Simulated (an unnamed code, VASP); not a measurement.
**Two plane-wave programs on Co3O4**

File POSCAR:

```
Co3O4
1.0
    0.0000000000      4.0223141310      4.0223141310
    4.0223141310      0.0000000000      4.0223141310
    4.0223141310      4.0223141310      0.0000000000
Co O
6 8
Direct
    0.6250000000      0.6250000000      0.6250000000
    0.1250000000      0.6250000000      0.6250000000
    0.6250000000      0.6250000000      0.1250000000
    0.6250000000      0.1250000000      0.6250000000
    0.0000000000      0.0000000000      0.0000000000
    0.2500000000      0.2500000000      0.2500000000
    0.3883187179      0.3883187179      0.3883187179
    0.4149561537      0.8616812821      0.8616812821
    0.3883187179      0.3883187179      0.8350438463
    0.8616812821      0.4149561537      0.8616812821
    0.8350438463      0.3883187179      0.3883187179
    0.8616812821      0.8616812821      0.8616812821
    0.3883187179      0.8350438463      0.3883187179
    0.8616812821      0.8616812821      0.4149561537
```

The input INCAR.step1:

```
PREC = Accurate
ENCUT = 520
ISMEAR = 0
SIGMA = 0.05
LREAL = False
LASPH = True
NELM = 60
NBANDS = 64
GGA = PE
ALGO = Normal
EDIFF = 1E-4
LWAVE = True
LCHARG = False
```

File INCAR.step2:

```
PREC = Accurate
ENCUT = 520
EDIFF = 1E-6
ISMEAR = 0
SIGMA = 0.05
LREAL = False
LASPH = True
NELM = 60
ALGO = Normal
ISIF = 2
LWAVE = False
LCHARG = True
METAGGA = R2SCAN
LMIXTAU = True
LELF = True
LVHAR = True
NBANDS = 64
ISTART = 1
```

Contents of KPOINTS:

```
Automatic mesh
0
Gamma
  8 8 8
```

Input for the unnamed code:

```yaml
crystal:
  lattice:
    - [0.0, 4.022314131, 4.022314131]
    - [4.022314131, 0.0, 4.022314131]
    - [4.022314131, 4.022314131, 0.0]
  atoms:
    - { symbol: Co, position: [0.625, 0.625, 0.625] }
    - { symbol: Co, position: [0.125, 0.625, 0.625] }
    - { symbol: Co, position: [0.625, 0.625, 0.125] }
    - { symbol: Co, position: [0.625, 0.125, 0.625] }
    - { symbol: Co, position: [0.0, 0.0, 0.0] }
    - { symbol: Co, position: [0.25, 0.25, 0.25] }
    - { symbol: O, position: [0.3883187179, 0.3883187179, 0.3883187179] }
    - { symbol: O, position: [0.4149561537, 0.8616812821, 0.8616812821] }
    - { symbol: O, position: [0.3883187179, 0.3883187179, 0.8350438463] }
    - { symbol: O, position: [0.8616812821, 0.4149561537, 0.8616812821] }
    - { symbol: O, position: [0.8350438463, 0.3883187179, 0.3883187179] }
    - { symbol: O, position: [0.8616812821, 0.8616812821, 0.8616812821] }
    - { symbol: O, position: [0.3883187179, 0.8350438463, 0.3883187179] }
    - { symbol: O, position: [0.8616812821, 0.8616812821, 0.4149561537] }
basis:
  ecutwfc: 500
  ecutrho_ratio: 4
kpoints:
  mp_grid: { grid: [8, 8, 8] }
hamiltonian:
  xc: r2scan
scf:
  occupations: { method: gaussian, width: 0.05 }
output:
  forces: true
  stress: true
  eigenvalues: true
```

Alike in both runs: task single point; functional r2SCAN; k mesh 8 × 8 × 8; occupations gaussian, width 0.05 eV; no spin polarisation.

|  | VASP | unnamed code |
| --- | --- | --- |
| version | VASP 6.6.1 | unnamed code |
| potentials or method | VASP PAW PBE potentials, release 64 (Co, O), cutoff 520 eV | scalar-relativistic, plane waves, PAW |
| valence electrons in the cell | 102 | 150 |

The unnamed code gave:

```
gap on the k mesh at the Fermi level (eV) : none
pressure (GPa)                            : -6.0
rms of the force components (eV/Å)        : 0.275
```

Task: Which values does VASP return?

Result: gap on the k mesh at the Fermi level (eV): none; pressure (GPa): -5.1; rms of the force components (eV/Å): 0.329.

VASP's potentials were made for PBE, not for r2SCAN. Atom by atom the forces differ by 0.055 eV/Å (rms over components). A gap of «none» marks a metal or a gap that the smearing closes. VASP's potentials hold 102 valence electrons a cell and the unnamed code's 150, so a difference there can come from the potentials and not from the codes.

How long it took:

- unnamed code: 9.1 s of wall time on 8 threads of an Intel Xeon at 2.1 GHz (Emerald Rapids), started by `dft run input.yaml --threads 8 --pin off --max-ram 22528MiB --backend cpu --events-out ev --progress --plain --runs-dir out`.

Each time is that of a single run on a shared host, so it is rough. A time includes anything else that the run computed. The unnamed code was a development build.
